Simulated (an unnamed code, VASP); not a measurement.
## Two plane-wave programs on Li3H2

```
Li H
1.0
     5.63584   -1.34500    0.00000
     5.63584    1.34500    0.00000
    -4.28489    0.00000    7.42864
Li H
6 4
Direct
  0.86483 0.86483 0.52418
  0.13517 0.13517 0.47582
  0.63899 0.63899 0.19651
  0.36101 0.36101 0.80349
  0.89437 0.89437 0.16144
  0.10563 0.10563 0.83856
  0.51643 0.51643 0.30303
  0.48357 0.48357 0.69697
  0.24659 0.24659 0.35641
  0.75341 0.75341 0.64359
```

Change from the starting cell: species swapped into the Ho3Ni2 type (C2/m, No. 12).

Alike in both runs: task relaxation of cell and atoms; functional PBE; k mesh 12 × 12 × 4; occupations gaussian, width 0.1 eV; no spin polarisation.

```csv
,VASP,unnamed code
version,VASP 6.6.1,unnamed code
potentials or method,"VASP PAW PBE potentials, release 64 (Li_sv, H)","scalar-relativistic, plane waves, PAW"
plane-wave cutoff (eV),600,420
valence electrons in the cell,22,22
```

```tsv
	VASP	unnamed code	unnamed code less VASP
gap on the k mesh at the Fermi level, each at its own relaxed structure (eV)	none	none	-
relaxed volume (Å³/atom)	11.42	11.64	+0.216
relaxed length of the cell vector where the two differ most in proportion (Å)	8.738	8.846	+0.1075
```

A gap of «none» marks a metal or a gap that the smearing closes.

Noted on VASP's run: the cutoff is under 1.25 times that of the potentials, so the pressure is a little rough.

How long it took:

|  | VASP | unnamed code |
| --- | --- | --- |
| wall time | not given | 65 s |
| run on | 1 core | 1 thread |
| processor | Intel Xeon 8259CL | Intel Xeon 6975P-C (Granite Rapids) |
| launch command | `mpirun -np 1 vasp_std > vasp.out` | `dft run input.yaml --threads 1 --pin off --max-ram 2560MiB --backend cpu --events-out ev --progress --plain --runs-dir out` |

Each run was timed once on a shared host, so it is rough. The unnamed code's time covers its whole relaxation, of 7 steps. The unnamed code was a development build.
